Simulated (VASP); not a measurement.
I: single point with LDA

Crystal: I.

```
I
1.0
     3.56694   -2.15638    0.00000
     3.56694    2.15638    0.00000
     0.00000    0.00000    9.54084
I
4
Direct
  0.82119 0.17881 0.12308
  0.17881 0.82119 0.87692
  0.32119 0.67881 0.37692
  0.67881 0.32119 0.62308
```

```
Program             : VASP 6.6.1
Task                : single point
Functional          : LDA
Potentials or basis : VASP PAW LDA potentials, release 64 (I)
Cutoff              : 520 eV
k mesh              : 12 × 12 × 6
Occupations         : gaussian, width 0.05 eV
Spin                : no spin polarisation
```

| Quantity | Value |
| --- | --- |
| Pressure | 0.0 GPa |
| Largest force | 0.009 eV/Å |
| Band gap on the k mesh | 0.71 eV (least direct gap 0.96 eV) |

Forces in eV/Å, atoms in the order of the input:
```
I    0.000 -0.005 -0.007
I    0.000  0.005  0.007
I    0.000 -0.005  0.007
I    0.000  0.005 -0.007
```

Levels at points of the mesh, in eV from the valence-band top:
| k point | band 12 | band 13 | band 14 | band 15 | band 16 | band 17 |
| --- | --- | --- | --- | --- | --- | --- |
| (0.00, 0.00, 0.00) | -0.88 | -0.42 | 0.00 | 1.12 | 1.97 | 4.34 |
| (0.50, 0.00, 0.00) | -1.72 | -1.00 | -1.00 | 2.24 | 2.24 | 4.76 |
| (0.50, 0.50, 0.00) | -1.79 | -1.34 | -0.69 | 0.83 | 1.58 | 4.13 |
| (0.00, 0.00, 0.50) | -0.72 | -0.15 | -0.15 | 1.14 | 1.14 | 5.21 |
| (0.50, 0.00, 0.50) | -1.24 | -0.01 | -0.01 | 1.05 | 1.05 | 5.27 |
| (0.50, 0.50, 0.50) | -1.59 | -1.17 | -1.17 | 0.84 | 0.84 | 5.19 |

Run time: 2.5 min on 1 thread of Intel(R) Xeon(R) 6975P-C (Granite Rapids), on a shared host, peak memory 0.5 GiB.

Caveat: spin-orbit coupling is left out, which moves the levels of the heavy elements. A k mesh can miss the band edges.
